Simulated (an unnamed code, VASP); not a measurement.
Two plane-wave programs on CdO

INCAR

```
SYSTEM = CdO
ALGO = Normal ; EDIFF = 1E-6
ENCUT = 600 ; GGA_COMPAT = .FALSE.
ISIF = 2 ; ISMEAR = -1
LASPH = .TRUE. ; LCHARG = .TRUE.
LNONCOLLINEAR = .TRUE. ; LORBIT = 11
LORBMOM = .TRUE. ; LREAL = .FALSE.
LSORBIT = .TRUE. ; LVHAR = .TRUE.
LWAVE = .FALSE. ; MAGMOM = 0 0 0 0 0 0
NBANDS = 30 ; NELM = 200
PREC = Accurate ; SIGMA = 0.05
```

Contents of KPOINTS:

```
k-points
0
G
  10 10 10
  0 0 0
```

File POSCAR:

```
CdO
1.0
    0.0000000000      2.3495000000      2.3495000000
    2.3495000000      0.0000000000      2.3495000000
    2.3495000000      2.3495000000      0.0000000000
Cd O
1 1
Direct
    0.0000000000      0.0000000000      0.0000000000
    0.5000000000      0.5000000000      0.5000000000
```

input.yaml

```yaml
crystal:
  lattice:
    - [0.0, 2.3495, 2.3495]
    - [2.3495, 0.0, 2.3495]
    - [2.3495, 2.3495, 0.0]
  atoms:
    - { symbol: Cd, position: [0.0, 0.0, 0.0] }
    - { symbol: O, position: [0.5, 0.5, 0.5] }
hamiltonian:
  xc: lda
  pseudopotentials: { kind: paw_fr }
magnetization:
  noncollinear: true
  spin_orbit: true
kpoints:
  mp_grid: { grid: [10, 10, 10] }
  band_path:
    path:
      - [[0.0, 0.0, 0.0], [0.5, 0.0, 0.5], [0.5, 0.25, 0.75], [0.375, 0.375, 0.75], [0.0, 0.0, 0.0], [0.5, 0.5, 0.5], [0.625, 0.25, 0.625], [0.5, 0.25, 0.75], [0.5, 0.5, 0.5], [0.375, 0.375, 0.75]]
      - [[0.625, 0.25, 0.625], [0.5, 0.0, 0.5]]
    npoints: 14
scf:
  occupations: { method: fermi_dirac, width: 0.05 }
  n_extra_bands: 6
output:
  forces: true
  stress: true
  eigenvalues: true
  fatbands: true
```

Alike in both runs: functional LDA; k mesh 10 × 10 × 10; occupations fermi-dirac, width 0.05 eV; non-collinear spin, spin-orbit coupling.

|  | VASP | unnamed code |
| --- | --- | --- |
| version | VASP 6.6.1 | unnamed code |
| potentials or method | VASP PAW LDA potentials, release 64 (Cd, O) | unnamed-code PAW |
| plane-wave cutoff (eV) | 600 | 420 |
| valence electrons in the cell | 18 | 26 |
| task | single point | band structure |

```csv
,VASP,unnamed code,unnamed code less VASP
pressure (GPa),-4.6,-6.2,-1.58
net moment per atom (μB),0.00,0.00,0.000
```

LDA's correlation is that of Perdew and Zunger in VASP and of Perdew and Wang (1992) in the unnamed code. VASP's potentials hold 18 valence electrons a cell and the unnamed code's 26, so a difference there can come from the potentials and not from the codes.

How long it took:

- unnamed code: 10 s of wall time on 2 threads of an Arm Neoverse V2, started by `dft run input.yaml --threads 2 --pin off --max-ram 5120MiB --backend cpu --events-out ev --progress --plain --runs-dir out`.

Each time is that of a single run on a host shared with other jobs, which can slow it. A time includes anything else that the run computed. The unnamed code was a development build. These times show the scale of the cost.
